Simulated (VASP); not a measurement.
Si5C:

```
Si C
1.0
     4.52791    0.00000    0.00000
    -2.26396    3.92129    0.00000
     0.00000    0.00000    4.33429
Si C
5 1
Direct
  0.67684 0.00000 0.00000
  0.32316 0.32316 0.00000
  0.00000 0.67684 0.00000
  0.66667 0.33333 0.50000
  0.33333 0.66667 0.50000
  0.00000 0.00000 0.50000
```

| Property | Result |
| --- | --- |
| Program | VASP 6.6.1 |
| Task | relaxation of cell and atoms |
| Functional | PBE |
| Potentials or basis | VASP PAW PBE potentials, release 64 (Si, C) |
| Cutoff | 600 eV |
| k mesh | 12 × 12 × 10 |
| Occupations | gaussian, width 0.1 eV |
| Spin | no spin polarisation |

At the start: pressure 0.1 GPa; volume 12.83 Å³/atom.

Q: How do energy, volume and symmetry change on relaxing?

A: Over 19 steps the energy falls by 5.1 meV/atom and the volume is 12.90 Å³/atom (+0.6 %); space group P-62m (No. 189, to 0.1 Å) before and after.

The path:
| step | energy change (eV) | largest force (eV/Å) | pressure (GPa) | volume (Å³) |
| --- | --- | --- | --- | --- |
| 1 | 0.0000 | 0.0429 | 0.06 | 76.96 |
| 2 | -0.0017 | 0.0093 | 0.00 | 77.01 |
| 3 | -0.0066 | 0.1024 | -0.11 | 77.18 |
| 4 | -0.0075 | 0.3414 | -0.15 | 77.49 |
| 5 | -0.0087 | 0.2339 | -0.15 | 77.36 |
| 6 | -0.0092 | 0.2407 | -0.15 | 77.37 |
| 7 | -0.0106 | 0.2611 | -0.14 | 77.40 |
| 8 | -0.0130 | 0.3009 | -0.12 | 77.46 |
| 9 | -0.0135 | 0.3827 | -0.06 | 77.58 |
| 10 | -0.0144 | 0.3377 | -0.10 | 77.52 |
| 11 | -0.0174 | 0.3118 | -0.10 | 77.52 |
| 12 | -0.0240 | 0.2341 | -0.10 | 77.53 |
| 13 | -0.0238 | 0.0920 | 0.00 | 77.53 |
| 14 | -0.0261 | 0.1601 | -0.06 | 77.53 |
| 15 | -0.0284 | 0.1108 | -0.09 | 77.51 |
| 16 | -0.0305 | 0.0132 | -0.13 | 77.46 |
| 17 | -0.0305 | 0.0033 | -0.13 | 77.45 |
| 18 | -0.0305 | 0.0005 | -0.13 | 77.45 |
| 19 | -0.0306 | 0.0002 | -0.04 | 77.38 |

Final structure:
```cif
data_structure
_symmetry_space_group_name_H-M 'P 1'
_symmetry_Int_Tables_number 1
_cell_length_a 4.4445
_cell_length_b 4.4445
_cell_length_c 4.5233
_cell_angle_alpha 90.000
_cell_angle_beta 90.000
_cell_angle_gamma 120.000
_cell_volume 77.38
loop_
_atom_site_label
_atom_site_type_symbol
_atom_site_fract_x
_atom_site_fract_y
_atom_site_fract_z
_atom_site_occupancy
Si1 Si 0.67377 0.00000 0.00000 1
Si2 Si 0.32623 0.32623 0.00000 1
Si3 Si 0.00000 0.67377 0.00000 1
Si4 Si 0.66667 0.33333 0.50000 1
Si5 Si 0.33333 0.66667 0.50000 1
C1 C 0.00000 0.00000 0.50000 1
```

Timing: the PBE cell relaxation behind this (6 atoms in its input) needed 11 min of wall time on one MPI rank of Intel Xeon 6975P-C (Granite Rapids). The command was `mpirun -np 1 vasp_std > vasp.out`. The host was shared with other jobs.
